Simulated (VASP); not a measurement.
AlB5P6:

```
Al B P
1.0
     3.29343    0.00000    0.00000
    -1.64672    2.85219    0.00000
     0.00000    0.00000   16.63371
Al B P
1 5 6
Direct
  0.00000 0.00000 0.49621
  0.00000 0.00000 0.99935
  0.33333 0.66667 0.84213
  0.66667 0.33333 0.68548
  0.33333 0.66667 0.31377
  0.66667 0.33333 0.15649
  0.00000 0.00000 0.88076
  0.33333 0.66667 0.72348
  0.66667 0.33333 0.56689
  0.00000 0.00000 0.35254
  0.33333 0.66667 0.19500
  0.66667 0.33333 0.03791
```

Base run:

```yaml
Program: VASP 6.6.1
Functional: PBE
Dispersion: D4
Potentials_or_basis: VASP PAW PBE potentials, release 64 (Al, B, P)
Cutoff: 500 eV
k_mesh: 12 × 12 × 4
Occupations: gaussian, width 0.1 eV
Spin: no spin polarisation
```

Its results: band gap on the k mesh zero (bands 24 and 25 overlap by 0.45 eV); pressure -4.4 GPa; largest force 0.019 eV/Å.

Q: The run is repeated on the same cell with these changes: dispersion from D4 to none. What comes out?

A: Band gap on the k mesh zero (bands 24 and 25 overlap by 0.45 eV); pressure -0.2 GPa; largest force 0.010 eV/Å.

Dispersion adds attraction, which lowers the pressure at fixed volume and, as a term added to the energy, leaves the levels alone.

Caveats: semilocal functionals underestimate gaps, and a narrow one can read as zero; the cell stands under tension (at least some runs).

Wall-clock times with 12 atoms in the input: PBE single point, 11 min; PBE+D4 single point, 11 min. They ran on one MPI rank of Intel Xeon 8259CL. Launch command: `mpirun -np 1 vasp_std > vasp.out`. The times give a sense of scale, and aren't a controlled comparison. The hosts were shared with other jobs.
